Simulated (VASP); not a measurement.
# Pr (Im-3m) in VASP: a series of runs

Pr is run at these levels: r2SCAN, PBE; tasks: single point, relaxation of cell and atoms.

Everything below comes from runs of VASP 6.6.1. Logs are shortened: lines on timing, memory, paths and dates and some standing lists are left out, and cuts for length are marked.

### 1 The cell of the first run

Symmetry: Im-3m, No. 229, cubic system. Conventional cell: a = 4.059 Å, b = 4.059 Å, c = 4.059 Å, α = 90.00°, β = 90.00°, γ = 90.00°. Within 4.6 Å of Pr (site symmetry m-3m) lie 14 Pr at 3.51 to 4.06 Å.

### 2 Single point, r2SCAN, collinear spin, ferromagnetic start

POSCAR reads:

```
Pr
1.0
   -2.0292870096      2.0292870096      2.0292870096
    2.0292870096     -2.0292870096      2.0292870096
    2.0292870096      2.0292870096     -2.0292870096
Pr
1
Direct
    0.0000000000      0.0000000000      0.0000000000
```

INCAR.step1 reads:

```
SYSTEM = Pr
  PREC = Accurate
  ENCUT = 520
  ISMEAR = -1
  SIGMA = 0.03
  LREAL = .False.
  LASPH = .True.
  NELM = 150
  ISPIN = 2
  MAGMOM = 2
  LMAXMIX = 6
  NBANDS = 16
  GGA = PE
  ALGO = Normal
  EDIFF = 1E-4
  LWAVE = .True.
  LCHARG = .False.
```

INCAR.step2 reads:

```
SYSTEM = Pr
  PREC = Accurate
  ENCUT = 520
  EDIFF = 1E-7
  ISMEAR = -1
  SIGMA = 0.03
  LREAL = .False.
  LASPH = .True.
  NELM = 150
  ALGO = Normal
  ISIF = 2
  LWAVE = .False.
  LCHARG = .False.
  ISPIN = 2
  MAGMOM = 2
  LORBIT = 11
  LMAXMIX = 6
  METAGGA = R2SCAN
  LMIXTAU = .True.
  NBANDS = 16
  ISTART = 1
```

KPOINTS reads:

```
Automatic mesh
0
Gamma
  12 12 12
  0 0 0
```

Potentials or basis: VASP PAW PBE potentials, release 64 (Pr).

Launch:

```sh
$ cat potpaw_PBE.64/Pr/POTCAR > POTCAR
$ cp INCAR.step1 INCAR
$ mpirun -np 1 vasp_std > vasp.out
$ cp INCAR.step2 INCAR
$ mpirun -np 1 vasp_std > vasp.out
```

OUTCAR:

```text
SYSTEM = Pr
   PREC = Accurate
   ENCUT = 520
   EDIFF = 1E-7
   ISMEAR = -1
   LREAL = .False.
   LASPH = .True.
   NELM = 150
   ISIF = 2
   ISPIN = 2
   LORBIT = 11
   METAGGA = R2SCAN
   ISTART = 1

 ion  position               nearest neighbor table
   1  0.000  0.000  0.000-

  LATTYP: Found a body centered cubic cell.
 ALAT       =     4.0585740192

  Lattice vectors:

 A1 = (  -2.0292870096,   2.0292870096,   2.0292870096)
 A2 = (   2.0292870096,  -2.0292870096,   2.0292870096)
 A3 = (   2.0292870096,   2.0292870096,  -2.0292870096)

Analysis of symmetry for initial positions (statically):
=====================================================================
 Subroutine PRICEL returns:
 Original cell was already a primitive cell.

 Routine SETGRP: Setting up the symmetry group for a
 body centered cubic supercell.

 Subroutine GETGRP returns: Found 48 space group operations
[... 9 lines left out ...]

 Routine SETGRP: Setting up the symmetry group for a
 body centered cubic supercell.

 Subroutine GETGRP returns: Found 48 space group operations
 (whereof 48 operations were pure point group operations)
 out of a pool of 48 trial point group operations.

The dynamic configuration has the point symmetry O_h .

Analysis of structural, dynamic, and magnetic symmetry:
=====================================================================
 Subroutine PRICEL returns:
 Original cell was already a primitive cell.

 Routine SETGRP: Setting up the symmetry group for a
 body centered cubic supercell.

 Subroutine GETGRP returns: Found 48 space group operations
 (whereof 48 operations were pure point group operations)
 out of a pool of 48 trial point group operations.

The overall configuration has the point symmetry O_h .

 Subroutine INISYM returns: Found 48 space group operations
[... 5 lines left out ...]
                                     Primitive cell

  volume of cell :      33.4265

  direct lattice vectors                    reciprocal lattice vectors
    -2.029287010  2.029287010  2.029287010     0.000000000  0.246391958  0.246391958
     2.029287010 -2.029287010  2.029287010     0.246391958  0.000000000  0.246391958
     2.029287010  2.029287010 -2.029287010     0.246391958  0.246391958  0.000000000

  length of vectors
     3.514828204  3.514828204  3.514828204     0.348450849  0.348450849  0.348450849

  position of ions in fractional coordinates (direct lattice)
     0.000000000  0.000000000  0.000000000

  ion indices of the primitive-cell ions
   primitive index   ion index
                 1           1
[... 79 lines left out ...]
   ISYM   =      2    0-nonsym 1-usesym 2-fastsym
   POTIM  = 0.5000    time-step for ionic-motion
   TEBEG  =    0.0;   TEEND  =   0.0 temperature during run
   PSTRESS=    0.0 pullay stress
   NELECT =      13.0000    total number of electrons
   NUPDOWN=      -1.0000    fix difference up-down
   EMIN   =  10.00;   EMAX   =-10.00  energy-range for DOS
   EFERMI =   0.00;   METHOD = LEGACY
   ISMEAR =    -1;   SIGMA  =   0.03  broadening in eV -4-tet -1-fermi 0-gaus
   EFERMI_NEDOS =   21; number of points for ismear=-14 and -15
   IALGO  =     38    algorithm
   IMIX   =      4    mixing-type and parameters
     AMIX     =   0.40;   BMIX     =  1.00
     AMIX_MAG =   1.60;   BMIX_MAG =  1.00
  volume/ion in A,a.u.               =      33.43       225.57
  Fermi-wavevector in a.u.,A,eV,Ry     =   1.194976  2.258177 19.428676  1.427967
  Thomas-Fermi vector in A             =   2.330953
   LORBIT       =     11    0 simple, 1 ext, 2 COOP (PROOUT), +10 PAW based schemes
   METAGGA = R2SCAN    functional components
   LHFCALC =     F    Hartree Fock is set to
   AEXX    =    0.0000 exact exchange contribution
   IVDW    =     0    specifies the selected vdW correction
   LEPSILON=     F    determine dielectric tensor
   LRPA    =     F    only Hartree local field effects (RPA)
 spin polarized calculation
  energy-cutoff  :      520.00
  volume of cell :       33.43
 maximum number of plane-waves:       935
 NGX is ok and might be reduce to    28
   NGX = 13   NGY = 13   NGZ = 13

 number of electron      12.9999993 magnetization       2.9273325

 Free energy of the ion-electron system (eV)
  ---------------------------------------------------
  ext. energy  EPLUGINS =         0.00000000
  ---------------------------------------------------
  free energy    TOTEN  =       -31.26049613 eV

  energy without entropy =      -31.25148004  energy(sigma->0) =      -31.25598808

 E-fermi :   6.4019     XC(G=0): -10.7425

 val. band max:        6.3998341008   @ k =  -0.4167   0.4167   0.2500
 cond. band min:       6.4051875392   @ k =  -0.4167   0.4167   0.4167
 fundamental gap:      0.0053534385
 Fermi energy:         6.4018770532

 spin component 1

 k-point     1 :       0.0000    0.0000    0.0000
  band No.  band energies     occupation
      1     -30.6214      1.00000
      2     -11.4894      1.00000
      3     -11.4861      1.00000
      4     -11.4861      1.00000
      5       2.2698      1.00000
      6       5.8649      1.00000
[... 435 lines left out ...]
      5       4.5982      1.00000
      6       5.9158      1.00000
[... 8 lines left out ...]
     15      11.0221      0.00000
     16      11.6089      0.00000

 [... further k-points ...]

 spin component 2

 k-point     1 :       0.0000    0.0000    0.0000
  band No.  band energies     occupation
      1     -29.3688      1.00000
      2     -10.5099      1.00000
      3     -10.5099      1.00000
      4     -10.5096      1.00000
      5       3.3313      1.00000
      6       9.0396      0.00000
[... 435 lines left out ...]
      5       5.5141      1.00000
      6       7.0458      0.00000
[... 8 lines left out ...]
     15      11.6866      0.00000
     16      12.2481      0.00000

 [... further k-points ...]
[... 5 lines left out ...]
  --------------------------------------------------------------------------------------
  -------------------------------------------------------------------------------------
  Total        0.4527517      0.4527517      0.4527517      0.0000000     -0.0000000      0.0000000
  in kB       21.7010245     21.7010245     21.7010245      0.0000000     -0.0000000      0.0000000
  external PRESSURE =      21.7010245 kB  Pullay stress =       0.0000000 kB

 VOLUME and BASIS-vectors are now :
 -----------------------------------------------------------------------------
  energy-cutoff  :      520.00
  volume of cell :       33.43
      direct lattice vectors                 reciprocal lattice vectors
    -2.029287010  2.029287010  2.029287010     0.000000000  0.246391958  0.246391958
     2.029287010 -2.029287010  2.029287010     0.246391958  0.000000000  0.246391958
     2.029287010  2.029287010 -2.029287010     0.246391958  0.246391958  0.000000000

 POSITION                                       TOTAL-FORCE (eV/Angst)
 -----------------------------------------------------------------------------------
      0.00000      0.00000      0.00000        -0.000000      0.000000     -0.000000
 -----------------------------------------------------------------------------------
    total drift:                               -0.000000     -0.000000     -0.000000

  FREE ENERGIE OF THE ION-ELECTRON SYSTEM (eV)
  ---------------------------------------------------
  free  energy   TOTEN  =       -31.2604961256 eV

  energy  without entropy=      -31.2514800385  energy(sigma->0) =      -31.25598808

 total charge

# of ion       s       p       d       f       tot
--------------------------------------------------
    1        2.017   5.302   0.564   2.244  10.126

 magnetization (x)

# of ion       s       p       d       f       tot
--------------------------------------------------
    1       -0.019  -0.063   0.156   2.220   2.294
```

Wall time 3.2 min (1 thread of Intel Xeon 6975P-C (Granite Rapids), shared host); peak memory 0.24 GiB.

What came out:

```
Free energy                                           : -31.2605 eV
Pressure                                              : 2.2 GPa
Net moment                                            : 2.93 μB per cell
Site moments                                          : Pr +2.29 μB
Valence electrons inside the program's atomic spheres : Pr 10.13
```

Caveat: the magnetic or orbital state may not be the lowest; the PAW data sets were made with another functional, which shifts forces and pressure a little; spin-orbit coupling is left out, which moves the levels of the heavy elements.

### 3 Single point, PBE, collinear spin, ferromagnetic start

INCAR reads:

```
  ALGO = Normal
  EDIFF = 1E-6
  ENCUT = 520
  GGA = PE
  ISIF = 2
  ISMEAR = -1
  ISPIN = 2
  LASPH = T
  LCHARG = T
  LELF = T
  LMAXMIX = 6
  LORBIT = 11
  LREAL = F
  LVHAR = T
  LWAVE = F
  MAGMOM = 2
  NBANDS = 16
  NELM = 150
  PREC = Accurate
  SIGMA = 0.03
```

KPOINTS reads:

```
k-points
0
Gamma
  12 12 12
```

POSCAR is that of step 2.

Potentials or basis: VASP PAW PBE potentials, release 64 (Pr).

Launch:

```sh
$ cat potpaw_PBE.64/Pr/POTCAR > POTCAR
$ mpirun -np 1 vasp_std > vasp.out
```

Run time: 66 s. Hardware: 1 thread of Intel Xeon 6975P-C (Granite Rapids), shared host; peak memory 0.22 GiB.

Results (log left out):

```yaml
Free_energy: -5.4947 eV
Pressure: 0.3 GPa
Net_moment: 2.79 μB per cell
Site_moments: Pr +2.24 μB
Valence_electrons_inside_the_program's_atomic_spheres: Pr 10.04
```

Levels at points of the mesh, in eV from the Fermi level:
Spin up:
| k point | band 6 | band 7 | band 8 | band 9 | band 10 | band 11 |
| --- | --- | --- | --- | --- | --- | --- |
| (0.00, 0.00, 0.00) | -0.46 | -0.46 | -0.46 | 0.67 | 0.67 | 0.67 |
| (0.50, 0.00, 0.00) | -0.34 | -0.34 | -0.13 | -0.06 | 0.42 | 0.51 |
| (0.50, 0.50, 0.50) | -2.13 | 0.07 | 0.07 | 0.07 | 0.39 | 0.39 |
Spin down:
```csv
k point,band 2,band 3,band 4,band 5,band 6,band 7,band 8,band 9
"(0.00, 0.00, 0.00)",-16.47,-16.47,-16.47,-3.16,1.67,1.67,1.67,1.76
"(0.50, 0.00, 0.00)",-17.92,-16.92,-16.50,-1.50,0.38,1.38,1.39,1.48
"(0.50, 0.50, 0.50)",-17.44,-17.44,-17.44,-1.60,-1.60,1.33,1.43,1.43
```

Caveat: the magnetic or orbital state may not be the lowest; spin-orbit coupling is left out, which moves the levels of the heavy elements. The state reached can hang on the start; a lower one may exist.

(Continued in part 2 of 2.)
